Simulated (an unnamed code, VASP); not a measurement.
## Al9O: VASP beside the unnamed code

File INCAR:

```
PREC = Accurate ; ENCUT = 520
EDIFF = 1E-6 ; ISMEAR = 0
SIGMA = 0.1 ; LREAL = False
LASPH = True ; NELM = 200
ALGO = Normal ; ISIF = 2
LWAVE = False ; LCHARG = False
ISPIN = 2 ; MAGMOM = 0 0 0 0 0 0 0 0 0 2
LORBIT = 11 ; LDIPOL = True
IDIPOL = 3 ; DIPOL = 0.5 0.5 0.408
GGA = PE ; NBANDS = 32
GGA_COMPAT = False ; NELMDL = -8
```

File KPOINTS:

```
regular mesh
0
Gamma
  9 9 1
```

POSCAR

```
Al9O
1.0
    2.8535431553      0.0000000000      0.0000000000
   -1.4267715776      2.4712408633      0.0000000000
    0.0000000000      0.0000000000     35.7605581613
Al O
9 1
Direct
    0.3333333333      0.6666666667      0.1118550774
    0.0000000000      0.0000000000      0.1774403133
    0.6666666667      0.3333333333      0.2430255492
    0.0000000000      0.0000000000      0.3086107852
    0.3333333333      0.6666666667      0.3736276285
    0.0000000000      0.0000000000      0.4386134276
    0.6666666667      0.3333333333      0.5047341701
    0.0000000000      0.0000000000      0.5701287275
    0.3333333333      0.6666666667      0.6364709985
    0.6666666667      0.3333333333      0.7184048427
```

Input for the unnamed code:

```yaml
crystal:
  lattice:
    - [2.8535431553, 0.0, 0.0]
    - [-1.4267715776, 2.4712408633, 0.0]
    - [0.0, 0.0, 35.7605581613]
  atoms:
    - { symbol: Al, position: [0.3333333333, 0.6666666667, 0.1118550774] }
    - { symbol: Al, position: [0.0, 0.0, 0.1774403133] }
    - { symbol: Al, position: [0.6666666667, 0.3333333333, 0.2430255492] }
    - { symbol: Al, position: [0.0, 0.0, 0.3086107852] }
    - { symbol: Al, position: [0.3333333333, 0.6666666667, 0.3736276285] }
    - { symbol: Al, position: [0.0, 0.0, 0.4386134276] }
    - { symbol: Al, position: [0.6666666667, 0.3333333333, 0.5047341701] }
    - { symbol: Al, position: [0.0, 0.0, 0.5701287275] }
    - { symbol: Al, position: [0.3333333333, 0.6666666667, 0.6364709985] }
    - { symbol: O, position: [0.6666666667, 0.3333333333, 0.7184048427], spin: 2.0 }
basis:
  ecutwfc: 420
kpoints:
  mp_grid: { grid: [9, 9, 1] }
hamiltonian:
  xc: pbe
  pseudopotentials: { kind: paw, paw: { folder: soft_1 } }
scf:
  occupations: { method: gaussian, width: 0.1 }
output:
  forces: true
  eigenvalues: true
  populations: true
magnetization:
  spin_polarized: true
efield:
  axis: 3
  dipole_correction: true
  ramp_width: 0.04
```

Alike in both runs: task single point; functional PBE; k mesh 9 × 9 × 1; occupations gaussian, width 0.1 eV; collinear spin.

|  | VASP | unnamed code |
| --- | --- | --- |
| version | VASP 6.6.1 | unnamed code |
| potentials or method | VASP PAW PBE potentials, release 64 (Al, O) | scalar-relativistic, plane waves, PAW |
| plane-wave cutoff (eV) | 520 | 420 |
| valence electrons in the cell | 33 | 33 |

|  | VASP | unnamed code | unnamed code less VASP |
| --- | --- | --- | --- |
| gap on the k mesh at the Fermi level (eV) | none | none | - |
| rms of the force components (eV/Å) | 0.192 | 0.193 | +0.0003 |
| net moment per atom (μB) | 0.18 | 0.18 | 0.000 |
| size of the moment on the site where the two differ most (μB) | 1.48 | 1.77 | +0.295 |

Site moments also hang on the region over which each program counts them. Atom by atom the forces differ by 0.000 eV/Å (rms over components). A gap of «none» marks a metal or a gap that the smearing closes.

Cost of the runs:

|  | VASP | unnamed code |
| --- | --- | --- |
| wall time | not given | 99 s |
| run on | 1 core | 1 thread |
| processor | virtual AMD Turin | Arm Neoverse N1 |
| launch command | `mpirun -np 1 vasp_std > vasp.out` | `dft run input.yaml --threads 1 --pin off --max-ram 3072MiB --backend cpu --events-out ev --progress --plain --runs-dir out` |

Each run was timed once on a host shared with other jobs, which can slow it. A time includes anything else that the run computed. The unnamed code was a development build. These times show the scale of the cost.
